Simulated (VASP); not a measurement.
Wanted: the native input for a VASP 6.6.1 run.

| Quantity | Value |
| --- | --- |
| Task | single point |
| Functional | PBE |
| Potentials or basis | VASP PAW PBE potentials, release 64 (Nb_sv, W_sv, S) |
| Cutoff | 500 eV |
| k mesh | 3 × 3 × 2 |
| Occupations | gaussian, width 0.15 eV |
| Spin | no spin polarisation |
| Dipole correction | no |
| Further INCAR settings | ALGO = Normal; EDIFF = 1e-06; NBANDS = 34 |

The structure of NbWS4 lies in POSCAR:

```
NbWS4
1.0
    4.4507058170      0.0000000028      0.0000000000
   -2.2253529110      3.8544243009      0.0000000000
    0.0000000000      0.0000000000      7.4019307083
Nb W S
1 1 4
Direct
    0.0000000000      0.0000000000      0.5000000000
    0.6666666667      0.3333333333      0.5000000000
    0.3333333333      0.6666666667      0.1954504441
    0.3333333333      0.6666666667      0.8045495559
    0.3333333333      0.6666666667      0.5000000000
    0.0000000000      0.0000000000      0.0000000000
```

The cell was generated, and may not be a known phase.

The input as run:

INCAR

```
SYSTEM = NbWS4
PREC     = Accurate       ! precision mode
ENCUT    = 500            ! plane-wave cutoff, eV
EDIFF    = 1E-6           ! SCF threshold, eV
ISMEAR   = 0              ! smearing method
SIGMA    = 0.15           ! smearing width, eV
LREAL    = .False.        ! projectors in reciprocal space
LASPH    = .True.         ! aspherical terms in the spheres
NELM     = 120            ! most SCF steps
ALGO     = Normal         ! electronic algorithm
ISIF     = 2              ! what is computed and relaxed
LWAVE    = .False.        ! write WAVECAR
LCHARG   = .True.         ! write CHGCAR
GGA      = PE             ! functional
LELF     = .True.         ! ELF
LVHAR    = .True.       
NBANDS   = 34             ! bands
GGA_COMPAT= .False.
```

KPOINTS

```
Automatic mesh
0
Gamma
  3 3 2
  0 0 0
```

Potentials or basis: VASP PAW PBE potentials, release 64 (Nb_sv, W_sv, S).

Launch:

```sh
$ cat potpaw_PBE.64/Nb_sv/POTCAR potpaw_PBE.64/W_sv/POTCAR potpaw_PBE.64/S/POTCAR > POTCAR
$ mpirun -np 1 vasp_std > vasp.out
```

It gave:

| Property | Result |
| --- | --- |
| Pressure | -0.1 GPa |
| Largest force | 0.105 eV/Å |
| Band gap on the k mesh | zero (an odd number of electrons rules out a gap without spin polarisation) |

Caveat: the k points lie up to 0.54 Å⁻¹ apart, too coarse for converged energies and pressures of a metal; spin-orbit coupling is left out, which moves the levels of the heavy elements; an odd number of electrons without spin polarisation forces a metal; a magnetic or distorted state may lie lower.

Run time: 44 s on 1 thread of Intel(R) Xeon(R) Processor (Emerald Rapids) (shared host), peak memory 0.23 GiB.
